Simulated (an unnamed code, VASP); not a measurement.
**One calculation of CdSnO2, two programs**

```
Cd Sn O
1.0
     4.36546    0.00000    0.00000
     0.00000    4.36546    0.00000
     0.00000    0.00000    3.06907
Cd Sn O
1 1 2
Direct
  0.50000 0.50000 0.50000
  0.00000 0.00000 0.00000
  0.00000 0.50000 0.00000
  0.50000 0.00000 0.00000
```

Change from the starting cell: species swapped into the CaCuO2 type (P4/mmm, No. 123).

Alike in both runs: functional PBE; k mesh 3 × 3 × 4; occupations gaussian, width 0.15 eV; no spin polarisation.

The unnamed code relaxed the structure, and its values are those at the end. VASP's run is a single point on that final structure, the one shown.

|  | VASP | unnamed code |
| --- | --- | --- |
| version | VASP 6.6.1 | unnamed code |
| potentials or method | VASP PAW PBE potentials, release 64 (Cd, Sn_d, O), cutoff 600 eV | scalar-relativistic, plane waves, PAW |
| valence electrons in the cell | 38 | 46 |

```tsv
	VASP	unnamed code	unnamed code less VASP
gap on the k mesh at the Fermi level (eV)	none	none	-
pressure (GPa)	0.3	0.0	-0.29
```

A gap of «none» marks a metal or a gap that the smearing closes. VASP's potentials hold 38 valence electrons a cell and the unnamed code's 46, so a difference there can come from the potentials and not from the codes.

The k mesh is coarse, so the values compare programs but aren't converged.

How long it took:

- unnamed code: 12 s of wall time on 1 thread of an Intel Xeon Platinum 8259CL (Skylake/Cascade Lake), started by `dft run input.yaml --threads 1 --pin off --max-ram 2560MiB --backend cpu --events-out ev --progress --plain --runs-dir out`.

Each run was timed once on a host shared with other jobs, which can slow it. The unnamed code's time covers its whole relaxation, of 6 steps. The unnamed code was a development build. These times show the scale of the cost.
